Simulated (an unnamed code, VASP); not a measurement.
# Ge3Sb4 in VASP and in the unnamed code

```xyz
7
Lattice="-3.3074 3.3074 6.6147 3.3074 -3.3074 6.6147 3.3074 3.3074 -6.6147" Properties=species:S:1:pos:R:3 pbc="T T T"
Ge    0.0000    3.3074    3.3074
Ge    0.0000    0.0000    0.0000
Ge    3.3074    0.0000    3.3074
Sb    0.0000    3.3074    0.0000
Sb    0.0000    0.0000    9.9221
Sb    3.3074    0.0000    0.0000
Sb    0.0000    0.0000    3.3074
```

Change from the starting cell: ordered vacancies on the cation sites of rock salt (I4/mmm, No. 139).

Alike in both runs: task single point; functional PBE; k mesh 4 × 4 × 4; occupations gaussian, width 0.1 eV; no spin polarisation.

|  | VASP | unnamed code |
| --- | --- | --- |
| version | VASP 6.6.1 | unnamed code |
| potentials or method | VASP PAW PBE potentials, release 64 (Ge_d, Sb) | scalar-relativistic, plane waves, PAW |
| plane-wave cutoff (eV) | 520 | 420 |
| valence electrons in the cell | 62 | 102 |

```tsv
	VASP	unnamed code	unnamed code less VASP
gap on the k mesh at the Fermi level (eV)	none	none	-
pressure (GPa)	-8.3	-8.3	-0.04
traceless stress, the component that is largest in VASP (GPa)	-0.81	-0.81	-0.003
rms of the force components (eV/Å)	0.158	0.158	-0.0005
```

Atom by atom the forces differ by 0.001 eV/Å (rms over components). A gap of «none» marks a metal or a gap that the smearing closes. The functional is the same, so the differences come from potentials, cutoffs and numerics. VASP's potentials hold 62 valence electrons a cell and the unnamed code's 102, so a difference there can come from the potentials and not from the codes.

Neither program's run includes spin-orbit coupling.

Run times:

|  | VASP | unnamed code |
| --- | --- | --- |
| wall time | not given | 12 s |
| run on | 1 core | 1 thread |
| processor | virtual AMD Turin | Arm Neoverse V2 |
| launch command | `mpirun -np 1 vasp_std > vasp.out` | `dft run input.yaml --threads 1 --pin off --max-ram 2560MiB --backend cpu --events-out ev --progress --plain --runs-dir out` |

Each time is that of a single run on a shared host, so it is rough. A time includes anything else that the run computed. The unnamed code was a development build. These times show the scale of the cost.
